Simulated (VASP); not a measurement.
Write the native input for VASP 6.6.1 that does the following.

* Task: single point
* Functional: PBEsol
* Potentials or basis: VASP PAW PBE potentials, release 64 (Nb_sv)
* Cutoff: 500 eV
* k mesh: 18 × 18 × 18
* Occupations: gaussian, width 0.1 eV
* Spin: no spin polarisation
* Dipole correction: no
* Further INCAR settings: ALGO = Normal; EDIFF = 1e-06; NBANDS = 12

The structure of Nb lies in POSCAR:

```
Nb
1.0
   -1.6362104315      1.6362104315      1.6362104315
    1.6362104315     -1.6362104315      1.6362104315
    1.6362104315      1.6362104315     -1.6362104315
Nb
1
Direct
    0.0000000000      0.0000000000      0.0000000000
```

The input as run:

INCAR

```
SYSTEM = Nb
PREC = Accurate ; ENCUT = 500
EDIFF = 1E-6 ; ISMEAR = 0
SIGMA = 0.1 ; LREAL = .False.
LASPH = .True. ; NELM = 120
ALGO = Normal ; ISIF = 2
LWAVE = .False. ; LCHARG = .False.
GGA = PS ; NBANDS = 12
GGA_COMPAT = .False.
```

KPOINTS

```
Automatic mesh
0
Gamma
  18 18 18
  0 0 0
```

Potentials or basis: VASP PAW PBE potentials, release 64 (Nb_sv).

Run with:

```console
$ cat potpaw_PBE.64/Nb_sv/POTCAR > POTCAR
$ mpirun -np 1 vasp_std > vasp.out
```

It gave:

The pressure is -0.4 GPa and the band gap on the k mesh is zero (an odd number of electrons rules out a gap without spin polarisation).

Caveat: the PAW data sets were made with another functional, which shifts forces and pressure a little.

It took 20 s on 1 thread of Intel Xeon 8481C (shared host), peak memory 0.17 GiB.
